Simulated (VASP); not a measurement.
Here is a VASP 6.6.1 calculation.

INCAR

```
PREC = Accurate
ENCUT = 600
EDIFF = 1E-6
ISMEAR = -1
SIGMA = 0.05
LREAL = False
LASPH = True
NELM = 120
ALGO = Normal
ISIF = 2
LWAVE = False
LCHARG = True
GGA = PE
LELF = True
LVHAR = True
NBANDS = 7
GGA_COMPAT = False
```

File KPOINTS:

```
Automatic mesh
0
Gamma
  20 20 18
```

The input POSCAR:

```
Be
1.0
    2.1222025605      0.0000000000      0.0000000000
   -1.0611012803      1.8378813294      0.0000000000
    0.0000000000      0.0000000000      2.3866328598
Be
1
Direct
    0.0000000000      0.0000000000      0.0000000000
```

Potentials or basis: VASP PAW PBE potentials, release 64 (Be).

The run is started by

```bash
$ cat potpaw_PBE.64/Be/POTCAR > POTCAR
$ mpirun -np 1 vasp_std > vasp.out
```

Task: What does it give for the band gap on the k mesh?

Result: Zero (bands 1 and 2 overlap by 6.69 eV).

Task: What does it give for the pressure?

Result: 3.7 GPa.

Stress tensor (GPa, compression positive):
```
3.77 0.00 0.00
0.00 3.77 0.00
0.00 0.00 3.60
```

Caveat: the cell stands under pressure.

The PBE single point behind this took 21 s of wall time on one MPI rank of Intel Xeon 8481C. The host was shared with other jobs.
